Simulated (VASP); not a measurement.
# WSe2 (P6_3/mmc) in VASP: single point with PBEsol

Aim: the single point of WSe2 with PBEsol.

Everything below comes from runs of VASP 6.6.1. Logs are shortened: lines on timing, memory, paths and dates and some standing lists are left out, and cuts for length are marked.

## (1) The cell of the first run

Symmetry: P6_3/mmc, No. 194, hexagonal system. The conventional cell has a = 3.271 Å, b = 3.271 Å, c = 13.230 Å, α = 90.00°, β = 90.00°, γ = 120.00°. Within 3.3 Å of W (site symmetry -6m2) lie 6 Se at 2.52 Å and 6 W at 3.27 Å. Se (site symmetry 3m) has 3 W at 2.52 Å and 7 Se at 3.27 to 3.35 Å within 3.4 Å.

## (2) Single point, PBEsol

The input, INCAR:

```
SYSTEM = WSe2
PREC = Accurate ; ENCUT = 500
EDIFF = 1E-6 ; ISMEAR = 0
SIGMA = 0.02 ; LREAL = .False.
LASPH = .True. ; NELM = 120
ALGO = Normal ; ISIF = 2
LWAVE = .False. ; LCHARG = .False.
GGA = PS ; NBANDS = 35
GGA_COMPAT = .False.
```

The input, KPOINTS:

```
regular mesh
0
Gamma
  9 9 2
  0 0 0
```

The input, POSCAR:

```
WSe2
1.0
    3.2710335372      0.0000000000      0.0000000000
   -1.6355167686      2.8327981399      0.0000000000
    0.0000000000      0.0000000000     13.2296212323
W Se
2 4
Direct
    0.6666666667      0.3333333333      0.7500000000
    0.3333333333      0.6666666667      0.2500000000
    0.3333333333      0.6666666667      0.8765499216
    0.6666666667      0.3333333333      0.3765499216
    0.3333333333      0.6666666667      0.6234500784
    0.6666666667      0.3333333333      0.1234500784
```

Potentials or basis: VASP PAW PBE potentials, release 64 (W_sv, Se).

Run with:

```bash
$ cat potpaw_PBE.64/W_sv/POTCAR potpaw_PBE.64/Se/POTCAR > POTCAR
$ mpirun -np 1 vasp_std > vasp.out
```

OUTCAR:

```text
SYSTEM = WSe2
   PREC = Accurate
   ENCUT = 500
   EDIFF = 1E-6
   ISMEAR = 0
   LREAL = .False.
   LASPH = .True.
   NELM = 120
   ISIF = 2
   GGA = PS

 ion  position               nearest neighbor table
   1  0.667  0.333  0.750-   3 2.52   5 2.52   3 2.52   5 2.52   3 2.52   5 2.52
   2  0.333  0.667  0.250-   4 2.52   6 2.52   4 2.52   6 2.52   4 2.52   6 2.52
   3  0.333  0.667  0.877-   1 2.52   1 2.52   1 2.52
   4  0.667  0.333  0.377-   2 2.52   2 2.52   2 2.52
   5  0.333  0.667  0.623-   1 2.52   1 2.52   1 2.52
   6  0.667  0.333  0.123-   2 2.52   2 2.52   2 2.52

  LATTYP: Found a hexagonal cell.
 ALAT       =     3.2710335372
 C/A-ratio  =     4.0444774050

  Lattice vectors:

 A1 = (   3.2710335372,   0.0000000000,   0.0000000000)
 A2 = (  -1.6355167686,   2.8327981399,   0.0000000000)
 A3 = (   0.0000000000,   0.0000000000,  13.2296212323)

Analysis of symmetry for initial positions (statically):
=====================================================================
 Subroutine PRICEL returns:
 Original cell was already a primitive cell.

 Routine SETGRP: Setting up the symmetry group for a
 hexagonal supercell.

 Subroutine GETGRP returns: Found 24 space group operations
 (whereof 12 operations were pure point group operations)
 out of a pool of 24 trial point group operations.

The static configuration has the point symmetry D_3d.
 The point group associated with its full space group is D_6h.

Analysis of symmetry for dynamics (positions and initial velocities):
=====================================================================
 Subroutine PRICEL returns:
 Original cell was already a primitive cell.

 Routine SETGRP: Setting up the symmetry group for a
 hexagonal supercell.

 Subroutine GETGRP returns: Found 24 space group operations
 (whereof 12 operations were pure point group operations)
 out of a pool of 24 trial point group operations.

The dynamic configuration has the point symmetry D_3d.
 The point group associated with its full space group is D_6h.

 Subroutine INISYM returns: Found 24 space group operations
 (whereof 12 operations are pure point group operations),
 and found     1 'primitive' translations

----------------------------------------------------------------------------------------

                                     Primitive cell

  volume of cell :     122.5880

  direct lattice vectors                    reciprocal lattice vectors
     3.271033537  0.000000000  0.000000000     0.305713772  0.176503928  0.000000000
    -1.635516769  2.832798140  0.000000000     0.000000000  0.353007857  0.000000000
     0.000000000  0.000000000 13.229621232     0.000000000  0.000000000  0.075587954

  length of vectors
     3.271033537  3.271033537 13.229621232     0.353007857  0.353007857  0.075587954

  position of ions in fractional coordinates (direct lattice)
     0.666666667  0.333333333  0.750000000
     0.333333333  0.666666667  0.250000000
     0.333333333  0.666666667  0.876549922
     0.666666667  0.333333333  0.376549922
     0.333333333  0.666666667  0.623450078
     0.666666667  0.333333333  0.123450078

  ion indices of the primitive-cell ions
   primitive index   ion index
                 1           1
                 2           2
                 3           3
                 4           4
                 5           5
                 6           6

----------------------------------------------------------------------------------------

 KPOINTS: regular mesh

Automatic generation of k-mesh.
 Grid dimensions read from file:
 generate k-points for:    9    9    2

 Generating k-lattice:

  Cartesian coordinates                     Fractional coordinates (reciprocal lattice)
     0.033968197  0.019611548  0.000000000     0.111111111 -0.000000000  0.000000000
     0.000000000  0.039223095  0.000000000     0.000000000  0.111111111  0.000000000
     0.000000000  0.000000000  0.037793977     0.000000000  0.000000000  0.500000000

  Length of vectors
     0.039223095  0.039223095  0.037793977

  Shift w.r.t. Gamma in fractional coordinates (k-lattice)
     0.000000000  0.000000000  0.000000000

 Subroutine IBZKPT returns following result:
 ===========================================

 Found     24 irreducible k-points:

 Following reciprocal coordinates:
            Coordinates               Weight
  0.000000  0.000000  0.000000      1.000000
  0.111111  0.000000  0.000000      6.000000
  0.222222  0.000000  0.000000      6.000000
  0.333333 -0.000000  0.000000      6.000000
  0.444444  0.000000  0.000000      6.000000
  0.111111  0.111111  0.000000      6.000000
[... 16 lines left out ...]
  0.333333  0.222222  0.500000     12.000000
  0.333333  0.333333  0.500000      2.000000
   k-points           NKPTS =     24   k-points in BZ     NKDIM =     24   number of bands    NBANDS=     35
   number of dos      NEDOS =    301   number of ions     NIONS =      6
   total plane-waves  NPLWV =  55296
   dimension x,y,z NGX =    24 NGY =   24 NGZ =   96
   dimension x,y,z NGXF=    48 NGYF=   48 NGZF=  192
   ions per type =               2   4
   NGX,Y,Z   is equivalent  to a cutoff of  12.20, 12.20, 12.06 a.u.
   NGXF,Y,Z  is equivalent  to a cutoff of  24.40, 24.40, 24.13 a.u.
 SYSTEM =  WSe2
   PREC   = accura    normal or accurate (medium, high low for compatibility)
   ISTART =      0    job   : 0-new  1-cont  2-samecut
   ICHARG =      2    charge: 1-file 2-atom 10-const
   ISPIN  =      1    spin polarized calculation?
   LNONCOLLINEAR =      F non collinear calculations
   LSORBIT =      F    spin-orbit coupling
   LASPH  =      T    aspherical Exc in radial PAW
   ENCUT  =  500.0 eV  36.75 Ry    6.06 a.u.   5.96  5.96 24.12*2*pi/ulx,y,z
   NELM   =    120;   NELMIN=  2; NELMDL= -5     # of ELM steps
   EDIFF  = 0.1E-05   stopping-criterion for ELM
   LREAL  =      F    real-space projection
   EDIFFG = 0.1E-04   stopping-criterion for IOM
   NSW    =      0    number of steps for IOM
   IBRION =     -1    ionic relax: 0-MD 1-quasi-New 2-CG
   NFREE  =      0    steps in history (QN), initial steepest desc. (CG)
   ISIF   =      2    stress and relaxation
   ISYM   =      2    0-nonsym 1-usesym 2-fastsym
   POTIM  = 0.5000    time-step for ionic-motion
   TEBEG  =    0.0;   TEEND  =   0.0 temperature during run
   PSTRESS=    0.0 pullay stress
   NELECT =      52.0000    total number of electrons
   NUPDOWN=      -1.0000    fix difference up-down
   EMIN   =  10.00;   EMAX   =-10.00  energy-range for DOS
   EFERMI =   0.00;   METHOD = LEGACY
   ISMEAR =     0;   SIGMA  =   0.02  broadening in eV -4-tet -1-fermi 0-gaus
   EFERMI_NEDOS =   21; number of points for ismear=-14 and -15
   IALGO  =     38    algorithm
   IMIX   =      4    mixing-type and parameters
     AMIX     =   0.40;   BMIX     =  1.00
     AMIX_MAG =   1.60;   BMIX_MAG =  1.00
  volume/ion in A,a.u.               =      20.43       137.88
  Fermi-wavevector in a.u.,A,eV,Ry     =   1.230061  2.324478 20.586291  1.513050
  Thomas-Fermi vector in A             =   2.364924
   LORBIT       =      0    0 simple, 1 ext, 2 COOP (PROOUT), +10 PAW based schemes
   GGA     = PS    functional components
   LHFCALC =     F    Hartree Fock is set to
   AEXX    =    0.0000 exact exchange contribution
   IVDW    =     0    specifies the selected vdW correction
   LEPSILON=     F    determine dielectric tensor
   LRPA    =     F    only Hartree local field effects (RPA)
 non-spin polarized calculation
 Gauss-broadening in eV      SIGMA  =   0.02
  energy-cutoff  :      500.00
  volume of cell :      122.59
 maximum number of plane-waves:      3162
 NGX is ok and might be reduce to    24

 number of electron      52.0000002 magnetization

 Free energy of the ion-electron system (eV)
  ---------------------------------------------------
  ext. energy  EPLUGINS =         0.00000000
  ---------------------------------------------------
  free energy    TOTEN  =       -46.55007063 eV

  energy without entropy =      -46.55007063  energy(sigma->0) =      -46.55007063

 E-fermi :   6.2007     XC(G=0): -10.8303

 val. band max:        5.9420621080   @ k =   0.0000   0.0000   0.0000
 cond. band min:       7.0795458292   @ k =   0.2222   0.1111   0.0000
 fundamental gap:      1.1374837212
 Fermi energy:         6.2007300633

 k-point     1 :       0.0000    0.0000    0.0000
  band No.  band energies     occupation
      1     -68.2272      2.00000
      2     -68.2271      2.00000
      3     -32.4925      2.00000
      4     -32.4925      2.00000
      5     -32.3425      2.00000
      6     -32.3425      2.00000
[... 27 lines left out ...]
     34       9.0329      0.00000
     35      10.5112      0.00000

 k-point     2 :       0.1111    0.0000    0.0000
  band No.  band energies     occupation
      1     -68.2258      2.00000
      2     -68.2258      2.00000
      3     -32.4868      2.00000
      4     -32.4868      2.00000
      5     -32.3722      2.00000
      6     -32.3722      2.00000
[... 27 lines left out ...]
     34       9.1271      0.00000
     35      11.4819      0.00000

 k-point     3 :       0.2222    0.0000    0.0000
  band No.  band energies     occupation
      1     -68.2225      2.00000
      2     -68.2225      2.00000
      3     -32.4724      2.00000
      4     -32.4724      2.00000
      5     -32.4467      2.00000
      6     -32.4467      2.00000
[... 27 lines left out ...]
     34       9.7594      0.00000
     35      12.2983      0.00000

 k-point     4 :       0.3333   -0.0000    0.0000
  band No.  band energies     occupation
      1     -68.2187      2.00000
      2     -68.2187      2.00000
      3     -32.5302      2.00000
      4     -32.5302      2.00000
      5     -32.4559      2.00000
      6     -32.4559      2.00000
[... 27 lines left out ...]
     34      10.2248      0.00000
     35      11.4564      0.00000

 k-point     5 :       0.4444    0.0000    0.0000
  band No.  band energies     occupation
      1     -68.2162      2.00000
      2     -68.2162      2.00000
      3     -32.5840      2.00000
      4     -32.5840      2.00000
      5     -32.4452      2.00000
      6     -32.4452      2.00000
[... 638 lines left out ...]
 k-point    22 :       0.2222    0.2222    0.5000
  band No.  band energies     occupation
      1     -68.2170      2.00000
      2     -68.2170      2.00000
      3     -32.5350      2.00000
      4     -32.5350      2.00000
      5     -32.4487      2.00000
      6     -32.4487      2.00000
[... 27 lines left out ...]
     34      10.3129      0.00000
     35      12.3428      0.00000

 k-point    23 :       0.3333    0.2222    0.5000
  band No.  band energies     occupation
      1     -68.2151      2.00000
      2     -68.2151      2.00000
      3     -32.5544      2.00000
      4     -32.5544      2.00000
      5     -32.4599      2.00000
      6     -32.4599      2.00000
[... 27 lines left out ...]
     34      10.3446      0.00000
     35      11.6001      0.00000

 k-point    24 :       0.3333    0.3333    0.5000
  band No.  band energies     occupation
      1     -68.2145      2.00000
      2     -68.2145      2.00000
      3     -32.5291      2.00000
      4     -32.5291      2.00000
      5     -32.5033      2.00000
      6     -32.5033      2.00000
[... 27 lines left out ...]
     34      10.4752      0.00000
     35      12.0889      0.00000

------------------------ aborting loop because EDIFF is reached ----------------------------------------

  FORCE on cell =-STRESS in cart. coord.  units (eV):
  Direction    XX          YY          ZZ          XY          YZ          ZX
  --------------------------------------------------------------------------------------
  -------------------------------------------------------------------------------------
  Total        0.2808436      0.2808436      0.3886937      0.0000000      0.0000000     -0.0000000
  in kB        3.6705154      3.6705154      5.0800736      0.0000000      0.0000000     -0.0000000
  external PRESSURE =       4.1403682 kB  Pullay stress =       0.0000000 kB

 VOLUME and BASIS-vectors are now :
 -----------------------------------------------------------------------------
  energy-cutoff  :      500.00
  volume of cell :      122.59
      direct lattice vectors                 reciprocal lattice vectors
     3.271033537  0.000000000  0.000000000     0.305713772  0.176503928  0.000000000
    -1.635516769  2.832798140  0.000000000     0.000000000  0.353007857  0.000000000
     0.000000000  0.000000000 13.229621232     0.000000000  0.000000000  0.075587954

 POSITION                                       TOTAL-FORCE (eV/Angst)
 -----------------------------------------------------------------------------------
      1.63552      0.94427      9.92222        -0.000000     -0.000000     -0.000000
     -0.00000      1.88853      3.30741        -0.000000      0.000000     -0.000000
     -0.00000      1.88853     11.59642         0.000000      0.000000      0.062030
      1.63552      0.94427      4.98161         0.000000     -0.000000      0.062030
     -0.00000      1.88853      8.24801        -0.000000      0.000000     -0.062030
      1.63552      0.94427      1.63320         0.000000     -0.000000     -0.062030
 -----------------------------------------------------------------------------------
    total drift:                               -0.000000      0.000000     -0.000000

  FREE ENERGIE OF THE ION-ELECTRON SYSTEM (eV)
  ---------------------------------------------------
  free  energy   TOTEN  =       -46.5500706314 eV

  energy  without entropy=      -46.5500706314  energy(sigma->0) =      -46.55007063
```

It took 2.1 min on 1 thread of Intel Xeon 8481C, shared host; peak memory 0.26 GiB.

What came out:

- Free energy: -46.5501 eV
- Pressure: 0.4 GPa
- Largest force: 0.062 eV/Å
- Band gap on the k mesh: 1.14 eV (least direct gap 1.59 eV)

Forces on the atoms (eV/Å):
```
W    0.000  0.000  0.000
W    0.000  0.000  0.000
Se   0.000  0.000  0.062
Se   0.000  0.000  0.062
Se   0.000  0.000 -0.062
Se   0.000  0.000 -0.062
```

Caveat: the PAW data sets were made with another functional, which shifts forces and pressure a little; spin-orbit coupling is left out, which moves the levels of the heavy elements; this functional lacks dispersion, which binds layers or chains, so the pressure and a relaxed spacing across them are unreliable. A k mesh can miss the band edges.
